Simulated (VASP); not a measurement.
# NiO2 (P1) in VASP: single point with PBEsol+U

Aim: the single point of NiO2 with PBEsol+U.

Program: VASP 6.6.1. These are calculated values, not measurements. Logs are shortened: lines on timing, memory, paths and dates and some standing lists are left out, and cuts for length are marked.

### Step 1. The cell of the first run

The typed cell holds 3 atoms: a = 2.799 Å, b = 2.799 Å, c = 4.618 Å, α = 90.00°, β = 90.00°, γ = 120.00°.

### Step 2. Single point, PBEsol+U, collinear spin, ferromagnetic start

File INCAR:

```
  PREC = Accurate
  ENCUT = 520
  EDIFF = 1E-6
  ISMEAR = 1
  SIGMA = 0.1
  LREAL = False
  LASPH = True
  NELM = 150
  ALGO = Normal
  ISIF = 2
  LWAVE = False
  LCHARG = True
  ISPIN = 2
  MAGMOM = 1 0 0
  LORBIT = 11
  LMAXMIX = 4
  LDAU = True
  LDAUTYPE = 2
  LDAUL = 2 -1
  LDAUU = 2 0
  LDAUJ = 0 0
  LDAUPRINT = 1
  GGA = PS
  LELF = True
  LVHAR = True
  NBANDS = 22
```

File KPOINTS:

```
regular mesh
0
Gamma
  6 6 4
```

File POSCAR:

```
NiO2
1.0
    2.7987800000      0.0000000000      0.0000000000
   -1.3993900000      2.4238200000      0.0000000000
    0.0000000000      0.0000000000      4.6182700000
Ni O
1 2
Direct
    0.0015900000      0.0208900000      0.4871500000
    0.6600800000      0.2729300000      0.7247100000
    0.3827400000      0.7228400000      0.3158900000
```

Potentials or basis: VASP PAW PBE potentials, release 64 (Ni, O).

Command:

```bash
> cat potpaw_PBE.64/Ni/POTCAR potpaw_PBE.64/O/POTCAR > POTCAR
> mpirun -np 1 vasp_std > vasp.out
```

OUTCAR:

```text
PREC = Accurate
   ENCUT = 520
   EDIFF = 1E-6
   ISMEAR = 1
   LREAL = False
   LASPH = True
   NELM = 150
   ISIF = 2
   ISPIN = 2
   LORBIT = 11
   GGA = PS

 ion  position               nearest neighbor table
   1  0.002  0.021  0.487-   3 1.70   2 1.81   3 1.83   3 1.88   2 1.95   2 2.12
   2  0.660  0.273  0.725-   1 1.81   1 1.95   1 2.12
   3  0.383  0.723  0.316-   1 1.70   1 1.83   1 1.88

  LATTYP: Found a hexagonal cell.
 ALAT       =     2.7987800000
 C/A-ratio  =     1.6501011155

  Lattice vectors:

 A1 = (   2.7987800000,   0.0000000000,   0.0000000000)
 A2 = (  -1.3993900000,   2.4238200000,   0.0000000000)
 A3 = (   0.0000000000,   0.0000000000,   4.6182700000)

Analysis of symmetry for initial positions (statically):
=====================================================================
 Subroutine PRICEL returns:
 Original cell was already a primitive cell.

 Routine SETGRP: Setting up the symmetry group for a
 hexagonal supercell.

 Subroutine GETGRP returns: Found  1 space group operations
 (whereof  1 operations were pure point group operations)
 out of a pool of 24 trial point group operations.

The static configuration has the point symmetry C_1 .

Analysis of symmetry for dynamics (positions and initial velocities):
=====================================================================
 Subroutine PRICEL returns:
 Original cell was already a primitive cell.

 Routine SETGRP: Setting up the symmetry group for a
 hexagonal supercell.

 Subroutine GETGRP returns: Found  1 space group operations
 (whereof  1 operations were pure point group operations)
 out of a pool of 24 trial point group operations.

The dynamic configuration has the point symmetry C_1 .

Analysis of structural, dynamic, and magnetic symmetry:
=====================================================================
 Subroutine PRICEL returns:
 Original cell was already a primitive cell.

 Routine SETGRP: Setting up the symmetry group for a
 hexagonal supercell.

 Subroutine GETGRP returns: Found  1 space group operations
 (whereof  1 operations were pure point group operations)
 out of a pool of 24 trial point group operations.

The overall configuration has the point symmetry C_1 .

 Subroutine INISYM returns: Found  1 space group operations
 (whereof  1 operations are pure point group operations),
 and found     1 'primitive' translations

----------------------------------------------------------------------------------------

                                     Primitive cell

  volume of cell :      31.3291

  direct lattice vectors                    reciprocal lattice vectors
     2.798780000  0.000000000  0.000000000     0.357298537  0.206285945  0.000000000
    -1.399390000  2.423820000  0.000000000     0.000000000  0.412571891  0.000000000
     0.000000000  0.000000000  4.618270000     0.000000000  0.000000000  0.216531299

  length of vectors
     2.798780000  2.798784694  4.618270000     0.412572583  0.412571891  0.216531299

  position of ions in fractional coordinates (direct lattice)
     0.001590000  0.020890000  0.487150000
     0.660080000  0.272930000  0.724710000
     0.382740000  0.722840000  0.315890000

  ion indices of the primitive-cell ions
   primitive index   ion index
                 1           1
                 2           2
                 3           3

----------------------------------------------------------------------------------------

 KPOINTS: regular mesh

Automatic generation of k-mesh.
 Grid dimensions read from file:
 generate k-points for:    6    6    4

 Generating k-lattice:

[... 64 lines left out ...]
   NSW    =      0    number of steps for IOM
   IBRION =     -1    ionic relax: 0-MD 1-quasi-New 2-CG
   NFREE  =      0    steps in history (QN), initial steepest desc. (CG)
   ISIF   =      2    stress and relaxation
   ISYM   =      2    0-nonsym 1-usesym 2-fastsym
   POTIM  = 0.5000    time-step for ionic-motion
   TEBEG  =    0.0;   TEEND  =   0.0 temperature during run
   PSTRESS=    0.0 pullay stress
   NELECT =      22.0000    total number of electrons
   NUPDOWN=      -1.0000    fix difference up-down
   EMIN   =  10.00;   EMAX   =-10.00  energy-range for DOS
   EFERMI =   0.00;   METHOD = LEGACY
   ISMEAR =     1;   SIGMA  =   0.10  broadening in eV -4-tet -1-fermi 0-gaus
   EFERMI_NEDOS =   21; number of points for ismear=-14 and -15
   IALGO  =     38    algorithm
   IMIX   =      4    mixing-type and parameters
     AMIX     =   0.40;   BMIX     =  1.00
     AMIX_MAG =   1.60;   BMIX_MAG =  1.00
  volume/ion in A,a.u.               =      10.44        70.47
  Fermi-wavevector in a.u.,A,eV,Ry     =   1.455123  2.749783 28.808727  2.117382
  Thomas-Fermi vector in A             =   2.572194
   LORBIT       =     11    0 simple, 1 ext, 2 COOP (PROOUT), +10 PAW based schemes
 LDA+U is selected, type is set to LDAUTYPE =  2
   angular momentum for each species LDAUL =     2   -1
   U (eV)           for each species LDAUU =   2.0  0.0
   J (eV)           for each species LDAUJ =   0.0  0.0
   GGA     = PS    functional components
   LHFCALC =     F    Hartree Fock is set to
   AEXX    =    0.0000 exact exchange contribution
   IVDW    =     0    specifies the selected vdW correction
   LEPSILON=     F    determine dielectric tensor
   LRPA    =     F    only Hartree local field effects (RPA)
 spin polarized calculation
 Methfessel and Paxton  Order N= 1 SIGMA  =   0.10
  energy-cutoff  :      520.00
  volume of cell :       31.33
 maximum number of plane-waves:       856
 NGX is ok and might be reduce to    24
   NGX = 11   NGY = 11   NGZ = 17

 number of electron      22.0000008 magnetization       0.0002734

atom =   1  type =  1  l = 2

 onsite density matrix

spin component  1

  0.8599  0.0007  0.0088 -0.1587  0.0043
  0.0007  0.7868 -0.0063  0.0022 -0.1725
  0.0088 -0.0063  0.9690  0.0104 -0.0105
 -0.1587  0.0022  0.0104  0.7479 -0.0016
  0.0043 -0.1725 -0.0105 -0.0016  0.8189

spin component  2

  0.8599  0.0007  0.0088 -0.1587  0.0043
  0.0007  0.7868 -0.0063  0.0022 -0.1725
  0.0088 -0.0063  0.9690  0.0104 -0.0105
 -0.1587  0.0022  0.0104  0.7479 -0.0016
  0.0043 -0.1725 -0.0105 -0.0016  0.8189

 occupancies and eigenvectors

  o =  0.6279  v =  0.0000  0.0000  0.0000  0.0000  0.0000  0.2250 -0.6829 -0.0469  0.3061 -0.6222      0.0000  0.0000  0.0000  0.0000  0.0000  0.0000  0.0000  0.0000  0.0000  0.0000
  o =  0.6279  v =  0.2251 -0.6829 -0.0469  0.3061 -0.6221  0.0000  0.0000  0.0000  0.0000  0.0000      0.0000  0.0000  0.0000  0.0000  0.0000  0.0000  0.0000  0.0000  0.0000  0.0000
  o =  0.6362  v =  0.0000  0.0000  0.0000  0.0000  0.0000 -0.5316 -0.2808  0.0242 -0.7560 -0.2578      0.0000  0.0000  0.0000  0.0000  0.0000  0.0000  0.0000  0.0000  0.0000  0.0000
  o =  0.6362  v = -0.5316 -0.2808  0.0242 -0.7560 -0.2579  0.0000  0.0000  0.0000  0.0000  0.0000      0.0000  0.0000  0.0000  0.0000  0.0000  0.0000  0.0000  0.0000  0.0000  0.0000
  o =  0.9669  v =  0.0000  0.0000  0.0000  0.0000  0.0000  0.3831  0.3455 -0.7258 -0.3062 -0.3366      0.0000  0.0000  0.0000  0.0000  0.0000  0.0000  0.0000  0.0000  0.0000  0.0000
  o =  0.9669  v =  0.3834  0.3457 -0.7254 -0.3064 -0.3368  0.0000  0.0000  0.0000  0.0000  0.0000      0.0000  0.0000  0.0000  0.0000  0.0000  0.0000  0.0000  0.0000  0.0000  0.0000
  o =  0.9723  v =  0.0000  0.0000  0.0000  0.0000  0.0000  0.6377  0.1005  0.6236 -0.4203 -0.1334      0.0000  0.0000  0.0000  0.0000  0.0000  0.0000  0.0000  0.0000  0.0000  0.0000
  o =  0.9723  v =  0.6376  0.1001  0.6239 -0.4202 -0.1329  0.0000  0.0000  0.0000  0.0000  0.0000      0.0000  0.0000  0.0000  0.0000  0.0000  0.0000  0.0000  0.0000  0.0000  0.0000
  o =  0.9791  v =  0.3365 -0.5703 -0.2860 -0.2538  0.6444  0.0000  0.0000  0.0000  0.0000  0.0000      0.0000  0.0000  0.0000  0.0000  0.0000  0.0000  0.0000  0.0000  0.0000  0.0000
  o =  0.9791  v =  0.0000  0.0000  0.0000  0.0000  0.0000  0.3366 -0.5704 -0.2855 -0.2538  0.6445      0.0000  0.0000  0.0000  0.0000  0.0000  0.0000  0.0000  0.0000  0.0000  0.0000

 number of electron      22.0000008 magnetization      -0.0000072

 Free energy of the ion-electron system (eV)
  ---------------------------------------------------
  ext. energy  EPLUGINS =         0.00000000
  ---------------------------------------------------
  free energy    TOTEN  =       -16.93312249 eV

  energy without entropy =      -16.93437508  energy(sigma->0) =      -16.93354002

 E-fermi :   2.6355     XC(G=0): -11.0126

 val. band max:        2.5894668482   @ k =   0.0000  -0.1667   0.2500
 cond. band min:       3.2440336825   @ k =   0.0000  -0.3333   0.2500
 fundamental gap:      0.6545668343
 Fermi energy:         2.6355290321

 spin component 1

 k-point     1 :       0.0000    0.0000    0.0000
  band No.  band energies     occupation
      1     -17.1530      1.00000
      2     -14.4070      1.00000
      3      -3.6362      1.00000
      4      -3.4983      1.00000
      5      -3.1061      1.00000
      6      -0.5352      1.00000
[... 1193 lines left out ...]
     21      26.4943      0.00000
     22      28.8559      0.00000

 [... further k-points ...]
[... 5 lines left out ...]
  --------------------------------------------------------------------------------------
  -------------------------------------------------------------------------------------
  Total        1.6913350     -0.6655924      0.1018874      0.5486372      3.1186275      0.4821305
  in kB       86.4951540    -34.0385050      5.2105365     28.0573974    159.4871294     24.6562327
  external PRESSURE =      19.2223952 kB  Pullay stress =       0.0000000 kB

 VOLUME and BASIS-vectors are now :
 -----------------------------------------------------------------------------
  energy-cutoff  :      520.00
  volume of cell :       31.33
      direct lattice vectors                 reciprocal lattice vectors
     2.798780000  0.000000000  0.000000000     0.357298537  0.206285945  0.000000000
    -1.399390000  2.423820000  0.000000000     0.000000000  0.412571891  0.000000000
     0.000000000  0.000000000  4.618270000     0.000000000  0.000000000  0.216531299

 POSITION                                       TOTAL-FORCE (eV/Angst)
 -----------------------------------------------------------------------------------
     -0.02478      0.05063      2.24979         2.585398      0.237504      4.450277
      1.46548      0.66153      3.34691        -0.829981      1.566035     -1.823021
      0.05967      1.75203      1.45887        -1.755417     -1.803539     -2.627256
 -----------------------------------------------------------------------------------
    total drift:                                0.000312     -0.000053      0.000107

  FREE ENERGIE OF THE ION-ELECTRON SYSTEM (eV)
  ---------------------------------------------------
  free  energy   TOTEN  =       -16.9331224912 eV

  energy  without entropy=      -16.9343750773  energy(sigma->0) =      -16.93354002

 total charge

# of ion       s       p       d       tot
------------------------------------------
    1        0.529   0.847   8.327   9.703
    2        1.597   3.246   0.000   4.843
    3        1.583   3.379   0.000   4.962
--------------------------------------------------
tot          3.709   7.472   8.327  19.508

 magnetization (x)

# of ion       s       p       d       tot
------------------------------------------
    1        0.000  -0.000   0.000   0.000
    2        0.000  -0.000   0.000  -0.000
    3        0.000  -0.000   0.000  -0.000
--------------------------------------------------
tot          0.000  -0.000   0.000   0.000
```

It took 57 s on 1 thread of Intel Xeon 6975P-C (Granite Rapids), shared host; peak memory 0.22 GiB.

Results:

| Property | Result |
| --- | --- |
| Free energy | -16.9331 eV |
| Pressure | 1.9 GPa |
| Largest force | 5.152 eV/Å |
| Band gap on the k mesh | 0.65 eV, indirect (least direct gap 0.98 eV) |
| Net moment | 0.00 μB per cell |
| Valence electrons inside the program's atomic spheres | Ni 9.70; O 4.84, 4.96 |

Forces in eV/Å, atoms in the order of the input:
```
Ni   2.585  0.238  4.450
O   -0.830  1.566 -1.823
O   -1.755 -1.804 -2.627
```

Eigenvalues of the final occupation matrices:
| site | spin | trace | eigenvalues |
| --- | --- | --- | --- |
| site 1 d | 1 | 4.18 | 0.63 0.64 0.97 0.97 0.98 |
| site 1 d | 2 | 4.18 | 0.63 0.64 0.97 0.97 0.98 |

Caveat: the k points lie up to 0.43 Å⁻¹ apart; the PAW data sets were made with another functional, which shifts forces and pressure a little. A k mesh can miss the band edges.
